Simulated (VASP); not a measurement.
P: single point with PBE

P:

```xyz
4
Lattice="1.6477 -5.4650 0.0000 1.6477 5.4650 0.0000 0.0000 0.0000 4.5436" Properties=species:S:1:pos:R:3 pbc="T T T"
P     1.6477   -4.4173    2.6754
P     1.6477    4.4173    1.8683
P     1.6477   -1.0477    0.4035
P     1.6477    1.0477    4.1401
```

```
Program             : VASP 6.6.1
Task                : single point
Functional          : PBE
Potentials or basis : VASP PAW PBE potentials, release 64 (P)
Cutoff              : 520 eV
k mesh              : 3 × 3 × 2
Occupations         : fermi-dirac, width 0.05 eV
Spin                : no spin polarisation
```

| Property | Result |
| --- | --- |
| Pressure | 2.1 GPa |
| Largest force | 0.347 eV/Å |
| Band gap on the k mesh | 0.67 eV (least direct gap 0.87 eV) |

Forces in eV/Å, atoms in the order of the input:
```
P    0.000 -0.171 -0.302
P    0.000  0.171  0.302
P    0.000  0.171 -0.302
P    0.000 -0.171  0.302
```

Stress tensor (GPa, compression positive):
```
 7.26  0.00  0.00
 0.00 -1.09  0.00
 0.00  0.00  0.07
```

Levels at points of the mesh, in eV from the valence-band top:
```
           k point  band 7  band 8  band 9  band 10  band 11  band 12  band 13  band 14
(0.00, 0.00, 0.00)   -3.74   -2.48   -2.25    -0.91     0.88     1.33     2.21     3.15
(0.00, 0.00, 0.50)   -2.95   -2.95   -1.35    -1.35     1.74     1.74     3.22     3.22
```

Wall time 13 s on 1 thread of Intel(R) Xeon(R) Platinum 8375C CPU @ 2.90GHz (Ice Lake) (shared host), peak memory 0.22 GiB.

Caveat: the k points lie up to 0.69 Å⁻¹ apart. A k mesh can miss the band edges.
